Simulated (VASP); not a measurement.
# Si15HC16 (a cell with a defect) in VASP: notebook, part 2 of 2

VASP 6.6.1. Earlier steps stand in the parts before.

### 3 Single point, PBE, collinear spin

INCAR

```
SYSTEM = Si15HC16
PREC = Accurate ; ENCUT = 520
EDIFF = 1E-6 ; ISMEAR = -1
SIGMA = 0.01 ; LREAL = Auto
LASPH = .TRUE. ; NELM = 200
ALGO = Normal ; ISIF = 2
LWAVE = .FALSE. ; LCHARG = .FALSE.
ISPIN = 2 ; MAGMOM = 0 0 0 0 0 0 0 0 0 0 0 0 0 0 0 0 0 0.01 0 0 0 0.32 0 0 0 0 0 0.02 0 0.26 0 0
LORBIT = 11 ; NUPDOWN = 1.0
GGA = PE ; NELECT = 127.0
NBANDS = 88 ; GGA_COMPAT = .FALSE.
```

KPOINTS

```
regular mesh
0
G
  1 1 1
  0 0 0
```

POSCAR

```
Si15HC16
1.0
    6.1879230256      0.0000000581      0.0000000000
   -3.0939615631      5.3588985078      0.0000000000
    0.0000000000      0.0000000000     10.1287833594
Si C H
15 16 1
Direct
    0.3344429254      0.1657107919      0.9374310425
   -0.0006156935     -0.0064681809      0.6865314865
    0.0020972014      0.0093949711      0.1904426724
    0.3330178958      0.6627071071      0.9376069412
    0.1619321171      0.8282341099      0.4383739287
   -0.0008671869      0.4961986594      0.6840917320
    0.0009492121      0.4957536390      0.1918308605
    0.8358030673      0.1657295110      0.9382632698
    0.6602572938      0.3339738298      0.4377822811
    0.4993589334     -0.0035508747      0.6860888762
    0.4978064716     -0.0005855811      0.1895438578
    0.8351936825      0.6653130993      0.9376321611
    0.6654545531      0.8286542425      0.4394034342
    0.5018677018      0.4981725016      0.6821496264
    0.4885099149      0.4957263532      0.1912967799
    0.3351682914      0.1637877572      0.7503593814
    0.1623319862      0.3349177591      0.2423916380
   -0.0009835440     -0.0049081829      0.5027044411
    0.0001291214     -0.0026207117      0.0003831313
    0.3339600593      0.6621536045      0.7499816738
    0.1628129187      0.8344552518      0.2500659333
   -0.0164292255      0.5061204356      0.5034570233
   -0.0009640504      0.5005168564      0.0008888693
    0.8343209064      0.1620016519      0.7504586219
    0.6624095819      0.3338717806      0.2495405058
    0.4977804902     -0.0022057592      0.5010087721
    0.4998928924     -0.0016990221      0.0009791330
    0.8345861962      0.6623205798      0.7533305789
    0.6642470983      0.8344616269      0.2493823917
    0.5151371073      0.5088806546      0.5031106974
    0.5026157749      0.4999023097      0.0003634641
    0.1170322748      0.1964326437      0.4736271585
```

Potentials or basis: VASP PAW PBE potentials, release 64 (Si, C, H).

Started as:

```sh
> cat potpaw_PBE.64/Si/POTCAR potpaw_PBE.64/C/POTCAR potpaw_PBE.64/H/POTCAR > POTCAR
> mpirun -np 1 vasp_gam > vasp.out
```

OUTCAR:

```text
SYSTEM = Si15HC16
   PREC = Accurate
   ENCUT = 520
   EDIFF = 1E-6
   ISMEAR = -1
   LREAL = Auto
   LASPH = .TRUE.
   NELM = 200
   ISIF = 2
   ISPIN = 2
   LORBIT = 11
   NUPDOWN = 1.0
   GGA = PE
   NELECT = 127.0

 ion  position               nearest neighbor table
   1  0.334  0.166  0.937-  16 1.89  27 1.90  31 1.90  19 1.90   4 3.08   8 3.09  12 3.09  12 3.10
                             8 3.10  11 3.11   4 3.11   2 3.11  10 3.11   3 3.12  15 3.12  14 3.14
   2  0.999  0.994  0.687-  18 1.86  28 1.90  24 1.90  16 1.91   5 3.07  14 3.07   6 3.08  13 3.08
                            10 3.08  12 3.09  10 3.10   6 3.11   1 3.11  14 3.12   8 3.12
   3  0.002  0.009  0.190-  17 1.82  21 1.90  29 1.91  19 1.93  15 3.01   7 3.01   8 3.08  11 3.09
                            11 3.10  13 3.10   5 3.11   1 3.12
   4  0.333  0.663  0.938-  31 1.89  20 1.90  23 1.90  27 1.91   8 3.08   1 3.08  12 3.09  15 3.10
                            12 3.10   1 3.11   8 3.11  10 3.11  11 3.13   6 3.13   7 3.13  14 3.14
   5  0.162  0.828  0.438-  22 1.85  18 1.88  21 1.91  26 1.91   6 3.06   2 3.07   7 3.07  13 3.07
                             9 3.08  10 3.09  11 3.10   3 3.11   9 3.11  13 3.11
   6  0.999  0.496  0.684-  22 1.83  28 1.91  24 1.91  20 1.91   5 3.06   2 3.08  14 3.08   9 3.09
                            10 3.09  10 3.10  14 3.10   2 3.11   8 3.12  12 3.13   4 3.13
   7  0.001  0.496  0.192-  17 1.80  25 1.91  21 1.91  23 1.93   3 3.01  15 3.02   5 3.07   9 3.09
                            11 3.09  11 3.10   8 3.12   4 3.13  12 3.14
   8  0.836  0.166  0.938-  19 1.89  24 1.90  23 1.90  27 1.91   4 3.08   3 3.08   1 3.09  12 3.09
[... 453 lines left out ...]
     0.000000000  0.000000000 10.128783359     0.000000000  0.000000000  0.098728541

 POSITION                                       TOTAL-FORCE (eV/Angst)
 -----------------------------------------------------------------------------------
      1.55680      0.88803      9.49504        -0.192193      0.083761      0.571185
      3.11016      5.32424      6.95373         0.089066     -0.054721      0.717035
     -0.01609      0.05035      1.92895        -0.084840      0.418561      0.413202
      0.01030      3.55138      9.49682        -0.047531      0.032192      0.466064
     -1.56050      4.43842      4.44019         0.308824     -0.282656      0.021999
      4.64734      2.65908      6.92902        -0.119576      0.077305      0.301718
[... 24 lines left out ...]
      1.56347      2.67893      0.00368         0.036511      0.042703     -0.377405
      0.11643      1.05266      4.79727        -0.516436     -1.692812      0.146482
 -----------------------------------------------------------------------------------
    total drift:                               -0.026229      0.047286     -0.010719

  FREE ENERGIE OF THE ION-ELECTRON SYSTEM (eV)
  ---------------------------------------------------
  free  energy   TOTEN  =      -198.1397443779 eV

  energy  without entropy=     -198.1397443779  energy(sigma->0) =     -198.13974438

 total charge

# of ion       s       p       d       tot
------------------------------------------
    1        0.674   0.998   0.000   1.672
    2        0.677   0.999   0.000   1.677
    3        0.665   1.001   0.000   1.665
    4        0.674   0.996   0.000   1.670
    5        0.684   1.002   0.000   1.686
    6        0.675   0.996   0.000   1.671
[... 24 lines left out ...]
   31        0.781   1.791   0.000   2.573
   32        0.600   0.052   0.000   0.652
--------------------------------------------------
tot         23.382  43.554   0.000  66.937

 magnetization (x)

# of ion       s       p       d       tot
------------------------------------------
    1        0.000   0.000   0.000   0.000
    2       -0.000   0.000   0.000   0.000
    3       -0.000   0.001   0.000   0.001
    4       -0.000   0.000   0.000   0.000
    5       -0.001  -0.004   0.000  -0.005
    6       -0.002  -0.002   0.000  -0.003
[... 24 lines left out ...]
   31        0.000   0.002   0.000   0.002
   32       -0.001  -0.000   0.000  -0.001
--------------------------------------------------
tot          0.019   0.507   0.000   0.526
```

OSZICAR:

```text
N       E                     dE             d eps       ncg     rms          rms(c)
DAV:   1     0.887046474850E+03    0.88705E+03   -0.64814E+04   352   0.137E+03
DAV:   2    -0.113193044997E+03   -0.10002E+04   -0.90994E+03   536   0.271E+02
DAV:   3    -0.230726806703E+03   -0.11753E+03   -0.11525E+03   424   0.895E+01
DAV:   4    -0.234661133975E+03   -0.39343E+01   -0.39124E+01   432   0.176E+01
DAV:   5    -0.234773867620E+03   -0.11273E+00   -0.11261E+00   432   0.303E+00    0.368E+01
DAV:   6    -0.199294015923E+03    0.35480E+02   -0.11551E+02   400   0.252E+01    0.160E+01
DAV:   7    -0.198261724639E+03    0.10323E+01   -0.10726E+01   448   0.818E+00    0.743E+00
DAV:   8    -0.198139016314E+03    0.12271E+00   -0.97825E-01   400   0.299E+00    0.271E+00
DAV:   9    -0.198131461615E+03    0.75547E-02   -0.17006E-01   408   0.156E+00    0.851E-01
DAV:  10    -0.198137397500E+03   -0.59359E-02   -0.38637E-02   448   0.609E-01    0.409E-01
DAV:  11    -0.198138245363E+03   -0.84786E-03   -0.33559E-03   424   0.207E-01    0.230E-01
DAV:  12    -0.198139584323E+03   -0.13390E-02   -0.25328E-03   416   0.166E-01    0.978E-02
DAV:  13    -0.198139695112E+03   -0.11079E-03   -0.40850E-04   448   0.700E-02    0.443E-02
DAV:  14    -0.198139730379E+03   -0.35267E-04   -0.16410E-04   424   0.384E-02    0.244E-02
DAV:  15    -0.198139738980E+03   -0.86018E-05   -0.29742E-05   424   0.188E-02    0.119E-02
DAV:  16    -0.198139743832E+03   -0.48516E-05   -0.90586E-06   400   0.912E-03    0.482E-03
DAV:  17    -0.198139744378E+03   -0.54597E-06   -0.16635E-06   272   0.462E-03
   1 F= -.19813974E+03 E0= -.19813974E+03  d E =-.220556E-11  mag=     1.0000
```

Run time: 2.8 min. Hardware: 1 thread of Intel Xeon (Emerald Rapids), shared host; peak memory 0.54 GiB.

Results:

```yaml
Free_energy: -198.1397 eV
Largest_force: 2.266 eV/Å
Net_moment: 1.00 μB per cell
Site_moments: Si +0.00, -0.01, -0.00 (each value once); C +0.00, +0.03, -0.00, +0.28, +0.01, +0.22 (each value once); H -0.00 μB
Valence_electrons_inside_the_program's_atomic_spheres: Si 1.67, 1.68, 1.69, 1.70, 1.66 (each value once); C 2.58, 2.62, 2.57, 2.52, 2.59, 2.54 (each value once); H 0.65
```

Forces in eV/Å, atoms in the order of the input:
```
Si  -0.192  0.084  0.571
Si   0.089 -0.055  0.717
Si  -0.085  0.419  0.413
Si  -0.048  0.032  0.466
Si   0.309 -0.283  0.022
Si  -0.120  0.077  0.302
Si   0.071 -0.089  0.351
Si  -0.037  0.015  0.465
Si   0.437 -0.147 -0.015
Si   0.130 -0.055  0.592
Si  -0.160  0.172  0.623
Si  -0.199  0.041  0.367
Si  -0.437  0.221 -0.333
Si   0.184  0.058  0.670
Si  -0.318 -0.151  0.359
C   -0.200 -0.017 -0.568
C    0.316 -0.336 -2.219
C    0.343  0.726 -0.175
C    0.054 -0.024 -0.445
C   -0.188  0.077 -0.525
C    0.354 -0.036 -0.003
C   -1.464  0.780  0.389
C    0.088 -0.011 -0.408
C   -0.104  0.013 -0.472
C    0.100 -0.297 -0.059
C   -0.037 -0.319 -0.741
C    0.101 -0.039 -0.439
C   -0.151  0.076 -0.290
C    0.111 -0.085  0.144
C    1.530  0.803  0.469
C    0.037  0.043 -0.377
H   -0.516 -1.693  0.146
```

Caveat: the k points lie up to 1.17 Å⁻¹ apart, too coarse for converged energies, forces and pressures; the cell carries a net charge on a neutralising background, which shifts energy and pressure; the cell is charged against a uniform background, so pressure and absolute levels hang on convention; the total moment is fixed, so each spin has its own Fermi level and the state may be an excited one.

### 4 Single point, PBE

INCAR

```
PREC = Accurate ; ENCUT = 520
EDIFF = 1E-6 ; ISMEAR = 0
SIGMA = 0.01 ; LREAL = Auto
LASPH = True ; NELM = 120
ALGO = Normal ; ISIF = 2
LWAVE = False ; LCHARG = False
GGA = PE ; NBANDS = 84
NELECT = 124.0 ; GGA_COMPAT = False
```

KPOINTS

```
Automatic mesh
0
Gamma
  1 1 1
  0.25 0.25 0.25
```

POSCAR

```
Si15HC16
1.0
    6.1879230256      0.0000000581      0.0000000000
   -3.0939615631      5.3588985078      0.0000000000
    0.0000000000      0.0000000000     10.1287833594
Si C H
15 16 1
Direct
    0.3339926863      0.1636687921      0.9370438670
    0.0034534357      0.0017091195      0.6891869848
   -0.0077210977     -0.0072221810      0.1875198721
    0.3319461722      0.6632894308      0.9354188168
    0.1613357434      0.8374003792      0.4377285066
   -0.0071999410      0.4969556749      0.6901128024
   -0.0100716784      0.5045705482      0.1909169606
    0.8301676438      0.1621593267      0.9368923262
    0.6463730890      0.3102910700      0.4312684630
    0.4978938102     -0.0049753836      0.6874274581
    0.4939571091     -0.0049913445      0.1841262715
    0.8345051592      0.6675849327      0.9413088353
    0.6799325081      0.8437958830      0.4384562780
    0.5070822437      0.4996926234      0.6898108557
    0.5049574811      0.5060103997      0.1893408910
    0.3370344179      0.1651234623      0.7507438258
    0.1619882112      0.3367821896      0.2230617137
    0.0115774688      0.0148404361      0.5007960823
    0.0006105707      0.0017651079      0.0011036307
    0.3312954669      0.6596492251      0.7473998202
    0.1630288865      0.8356842358      0.2502396481
   -0.0507258478      0.5198237005      0.5079400374
   -0.0005011434      0.4953128660      0.0015839384
    0.8326664851      0.1625531072      0.7498673350
    0.6561546294      0.3264553251      0.2469351516
    0.4913604931     -0.0126080010      0.5009371043
    0.4968028244     -0.0049272750     -0.0007017928
    0.8373186185      0.6680737096      0.7577720265
    0.6634517976      0.8362454178      0.2502758640
    0.5636585944      0.5271570249      0.5078500408
    0.4968552435      0.4975076843      0.0004316549
    0.1385872782      0.2182670350      0.4771415141
```

Started as:

```sh
> cat potpaw_PBE.64/Si/POTCAR potpaw_PBE.64/C/POTCAR potpaw_PBE.64/H/POTCAR > POTCAR
> mpirun -np 1 vasp_std > vasp.out
```

Run time: 6.5 min. Hardware: 1 thread of Intel Xeon (Emerald Rapids), shared host; peak memory 0.48 GiB.

It converged, with:

* Free energy: -245.9824 eV
* Largest force: 0.510 eV/Å

Forces in eV/Å, atoms in the order of the input:
```
Si  -0.057  0.124  0.080
Si   0.110 -0.080 -0.098
Si  -0.043  0.242  0.136
Si  -0.097 -0.044  0.096
Si  -0.036 -0.270 -0.043
Si   0.209 -0.160 -0.051
Si   0.021 -0.068 -0.144
Si  -0.120  0.132  0.052
Si   0.289 -0.012  0.003
Si   0.118 -0.002  0.031
Si  -0.102  0.073 -0.014
Si  -0.044 -0.201  0.179
Si  -0.096  0.269 -0.272
Si  -0.045 -0.145  0.175
Si  -0.201 -0.129 -0.174
C   -0.176  0.091 -0.117
C    0.195 -0.230  0.123
C   -0.065  0.208  0.289
C    0.085 -0.059 -0.176
C   -0.145  0.110 -0.073
C    0.145 -0.123  0.032
C   -0.113  0.130  0.012
C   -0.092  0.090 -0.122
C   -0.221  0.104  0.063
C    0.139  0.005  0.044
C    0.068  0.036  0.036
C    0.074 -0.023 -0.036
C   -0.198  0.380 -0.276
C    0.184 -0.119  0.120
C    0.396 -0.179  0.164
C    0.162  0.029  0.043
H   -0.346 -0.177 -0.083
```

Levels at points of the mesh, in eV from the Fermi level:
```
           k point  band 60  band 61  band 62  band 63  band 64  band 65
(0.25, 0.25, 0.25)    -0.85    -0.69    -0.20     0.29     1.74     4.08
```

Caveat: the k points lie up to 0.59 Å⁻¹ apart; the cell carries a net charge on a neutralising background, which shifts energy and pressure; the cell is charged against a uniform background, so pressure and absolute levels hang on convention.
